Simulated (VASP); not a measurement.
# HgTe in VASP: single point with PBE

Aim: the single point of HgTe with PBE.

Everything below comes from runs of VASP 6.6.1. Logs are shortened: lines on timing, memory, paths and dates and some standing lists are left out, and cuts for length are marked.

## (1) The cell of the first run

The cell holds a slab with vacuum, 10 atoms: a = 4.702 Å, b = 6.650 Å, c = 24.404 Å, α = 90.00°, β = 90.00°, γ = 90.00°.

## (2) Single point, PBE

Contents of INCAR:

```
SYSTEM = HgTe
ALGO     = Normal         ! electronic algorithm
DIPOL    = 0.5 0.5 0.500
EDIFF    = 1E-6           ! SCF threshold, eV
ENCUT    = 520            ! plane-wave cutoff, eV
GGA      = PE             ! functional
IDIPOL   = 3            
ISIF     = 2              ! what is computed and relaxed
ISMEAR   = 0              ! smearing method
LASPH    = .TRUE.         ! aspherical terms in the spheres
LCHARG   = .TRUE.         ! write CHGCAR
LDIPOL   = .TRUE.       
LELF     = .TRUE.         ! ELF
LREAL    = .FALSE.        ! projectors in reciprocal space
LVACPOTAV= .TRUE.       
LVHAR    = .TRUE.       
LWAVE    = .FALSE.        ! write WAVECAR
NBANDS   = 56             ! bands
NELM     = 60             ! most SCF steps
PREC     = Accurate       ! precision mode
SIGMA    = 0.1            ! smearing width, eV
```

Contents of KPOINTS:

```
k-points
0
G
  8 5 1
  0 0 0
```

Contents of POSCAR:

```
HgTe
1.0
    4.7019744874      0.0000000000      0.0000000000
    0.0000000000      6.6495960900      0.0000000000
    0.0000000000      0.0000000000     24.4039489748
Hg Te
5 5
Direct
    0.5000000000      0.5000000000      0.3073273103
    0.0000000000      0.0000000000      0.4036636552
    0.5000000000      0.5000000000      0.5000000000
    0.0000000000      0.0000000000      0.5963363448
    0.5000000000      0.5000000000      0.6926726897
    0.0000000000      0.7500000000      0.3073273103
    0.5000000000      0.2500000000      0.4036636552
    0.0000000000      0.7500000000      0.5000000000
    0.5000000000      0.2500000000      0.5963363448
    0.0000000000      0.7500000000      0.6926726897
```

Potentials or basis: VASP PAW PBE potentials, release 64 (Hg, Te).

Run with:

```console
cat potpaw_PBE.64/Hg/POTCAR potpaw_PBE.64/Te/POTCAR > POTCAR
mpirun -np 1 vasp_std > vasp.out
```

OUTCAR:

```text
SYSTEM = HgTe
   EDIFF = 1E-6
   ENCUT = 520
   GGA = PE
   ISIF = 2
   ISMEAR = 0
   LASPH = .TRUE.
   LREAL = .FALSE.
   NELM = 60
   PREC = Accurate

 ion  position               nearest neighbor table
   1  0.500  0.500  0.307-   6 2.88   6 2.88   7 2.88
   2  0.000  0.000  0.404-   8 2.88   7 2.88   7 2.88   6 2.88
   3  0.500  0.500  0.500-   7 2.88   9 2.88   8 2.88   8 2.88
   4  0.000  0.000  0.596-   8 2.88   9 2.88   9 2.88  10 2.88
   5  0.500  0.500  0.693-  10 2.88  10 2.88   9 2.88
   6  0.000  0.750  0.307-   1 2.88   1 2.88   2 2.88
   7  0.500  0.250  0.404-   3 2.88   2 2.88   2 2.88   1 2.88
   8  0.000  0.750  0.500-   2 2.88   4 2.88   3 2.88   3 2.88
   9  0.500  0.250  0.596-   3 2.88   4 2.88   4 2.88   5 2.88
  10  0.000  0.750  0.693-   5 2.88   5 2.88   4 2.88

  LATTYP: Found a simple orthorhombic cell.
 ALAT       =     4.7019744874
 B/A-ratio  =     1.4142135624
 C/A-ratio  =     5.1901491682

  Lattice vectors:

 A1 = (   4.7019744874,   0.0000000000,   0.0000000000)
 A2 = (   0.0000000000,   6.6495960900,   0.0000000000)
 A3 = (   0.0000000000,   0.0000000000,  24.4039489748)

Analysis of symmetry for initial positions (statically):
=====================================================================
 Subroutine PRICEL returns:
 Original cell was already a primitive cell.

 Routine SETGRP: Setting up the symmetry group for a
 simple orthorhombic supercell.

 Subroutine GETGRP returns: Found  4 space group operations
 (whereof  4 operations were pure point group operations)
 out of a pool of  8 trial point group operations.

The static configuration has the point symmetry C_2v.

Analysis of symmetry for dynamics (positions and initial velocities):
=====================================================================
 Subroutine PRICEL returns:
 Original cell was already a primitive cell.

 Routine SETGRP: Setting up the symmetry group for a
 simple orthorhombic supercell.

 Subroutine GETGRP returns: Found  4 space group operations
 (whereof  4 operations were pure point group operations)
 out of a pool of  8 trial point group operations.

The dynamic configuration has the point symmetry C_2v.

 Subroutine INISYM returns: Found  4 space group operations
 (whereof  4 operations are pure point group operations),
[... 103 lines left out ...]
   LREAL  =      F    real-space projection
[... 7 lines left out ...]
   TEBEG  =    0.0;   TEEND  =   0.0 temperature during run
   PSTRESS=    0.0 pullay stress
   NELECT =      90.0000    total number of electrons
   NUPDOWN=      -1.0000    fix difference up-down
   EMIN   =  10.00;   EMAX   =-10.00  energy-range for DOS
   EFERMI =   0.00;   METHOD = LEGACY
   ISMEAR =     0;   SIGMA  =   0.10  broadening in eV -4-tet -1-fermi 0-gaus
   EFERMI_NEDOS =   21; number of points for ismear=-14 and -15
   IALGO  =     38    algorithm
   IMIX   =      4    mixing-type and parameters
     AMIX     =   0.40;   BMIX     =  1.00
     AMIX_MAG =   1.60;   BMIX_MAG =  1.00
  volume/ion in A,a.u.               =      76.30       514.91
  Fermi-wavevector in a.u.,A,eV,Ry     =   0.802867  1.517199  8.770260  0.644596
  Thomas-Fermi vector in A             =   1.910626
   LORBIT       =      0    0 simple, 1 ext, 2 COOP (PROOUT), +10 PAW based schemes
   GGA     = PE    functional components
   LHFCALC =     F    Hartree Fock is set to
   AEXX    =    0.0000 exact exchange contribution
   IVDW    =     0    specifies the selected vdW correction
   LEPSILON=     F    determine dielectric tensor
   LRPA    =     F    only Hartree local field effects (RPA)
 non-spin polarized calculation
 Gauss-broadening in eV      SIGMA  =   0.10
  energy-cutoff  :      520.00
  volume of cell :      763.02
 maximum number of plane-waves:     20634
 NGX is ok and might be reduce to    36
   NGX = 17   NGY = 25   NGZ = 91

 number of electron      90.0000013 magnetization

 dipolmoment           0.000000      0.000000     -0.000000 electrons x Angstroem

 Free energy of the ion-electron system (eV)
  ---------------------------------------------------
  ext. energy  EPLUGINS =         0.00000000
  ---------------------------------------------------
  free energy    TOTEN  =       -16.90147846 eV

  energy without entropy =      -16.90028805  energy(sigma->0) =      -16.90088325

 E-fermi :  -1.4391     XC(G=0):  -4.5309

 val. band max:       -1.5320864331   @ k =   0.0000   0.0000   0.0000
 cond. band min:      -1.3462003663   @ k =   0.0000   0.0000   0.0000
 fundamental gap:      0.1858860669
 Fermi energy:        -1.4391266459

 k-point     1 :       0.0000    0.0000    0.0000
  band No.  band energies     occupation
      1     -12.8118      2.00000
      2     -12.5817      2.00000
      3     -12.3139      2.00000
      4     -11.9598      2.00000
      5     -11.9535      2.00000
      6      -8.3724      2.00000
[... 874 lines left out ...]
     55       3.3136      0.00000
     56       3.7878      0.00000

------------------------ aborting loop because EDIFF is reached ----------------------------------------

  FORCE on cell =-STRESS in cart. coord.  units (eV):
  Direction    XX          YY          ZZ          XY          YZ          ZX
  --------------------------------------------------------------------------------------
  -------------------------------------------------------------------------------------
  Total       -1.9955072     -1.6745225      0.4902744      0.0000000      0.0000000      0.0000000
  in kB       -4.1901371     -3.5161381      1.0294710      0.0000000      0.0000000      0.0000000
  external PRESSURE =      -2.2256014 kB  Pullay stress =       0.0000000 kB

 VOLUME and BASIS-vectors are now :
 -----------------------------------------------------------------------------
  energy-cutoff  :      520.00
  volume of cell :      763.02
      direct lattice vectors                 reciprocal lattice vectors
     4.701974487  0.000000000  0.000000000     0.212676611  0.000000000  0.000000000
     0.000000000  6.649596090  0.000000000     0.000000000  0.150385074  0.000000000
     0.000000000  0.000000000 24.403948975     0.000000000  0.000000000  0.040976975

 POSITION                                       TOTAL-FORCE (eV/Angst)
 -----------------------------------------------------------------------------------
      2.35099      3.32480      7.50000         0.000000      0.783842      0.647515
      0.00000      0.00000      9.85099        -0.000000     -0.146412     -0.013752
      2.35099      3.32480     12.20197        -0.000000      0.223050      0.000000
      0.00000      0.00000     14.55296        -0.000000     -0.146412      0.013752
      2.35099      3.32480     16.90395         0.000000      0.783842     -0.647515
      0.00000      4.98720      7.50000        -0.000000     -0.327359     -0.631526
      2.35099      1.66240      9.85099        -0.000000     -0.376026     -0.140551
      0.00000      4.98720     12.20197        -0.000000     -0.091139      0.000000
      2.35099      1.66240     14.55296        -0.000000     -0.376026      0.140551
      0.00000      4.98720     16.90395        -0.000000     -0.327359      0.631526
 -----------------------------------------------------------------------------------
    total drift:                                0.000000     -0.000971      0.000000

  FREE ENERGIE OF THE ION-ELECTRON SYSTEM (eV)
  ---------------------------------------------------
  free  energy   TOTEN  =       -16.9014784604 eV

  energy  without entropy=      -16.9002880470  energy(sigma->0) =      -16.90088325

 vacuum level on the upper side and lower side of the slab         3.425         3.425
```

It took 60 min on 1 thread of Intel Xeon 8259CL, shared host; peak memory 0.99 GiB.

What came out:

| Property | Result |
| --- | --- |
| Free energy | -16.9015 eV |
| Largest force | 1.017 eV/Å |
| Band gap on the k mesh | 0.19 eV |

Forces on the atoms (eV/Å):
```
Hg   0.000  0.784  0.648
Hg   0.000 -0.146 -0.014
Hg   0.000  0.223  0.000
Hg   0.000 -0.146  0.014
Hg   0.000  0.784 -0.648
Te   0.000 -0.327 -0.632
Te   0.000 -0.376 -0.141
Te   0.000 -0.091  0.000
Te   0.000 -0.376  0.141
Te   0.000 -0.327  0.632
```

Levels at points of the mesh, in eV from the valence-band top:
| k point | band 41 | band 42 | band 43 | band 44 | band 45 | band 46 | band 47 | band 48 | band 49 | band 50 |
| --- | --- | --- | --- | --- | --- | --- | --- | --- | --- | --- |
| (0.00, 0.00, 0.00) | -0.66 | -0.64 | -0.23 | -0.20 | 0.00 | 0.19 | 0.96 | 1.71 | 2.17 | 2.17 |
| (0.50, 0.00, 0.00) | -1.63 | -1.36 | -1.33 | -0.74 | -0.44 | 1.12 | 1.35 | 2.13 | 2.23 | 2.38 |

Caveat: spin-orbit coupling is left out, which moves the levels of the heavy elements.
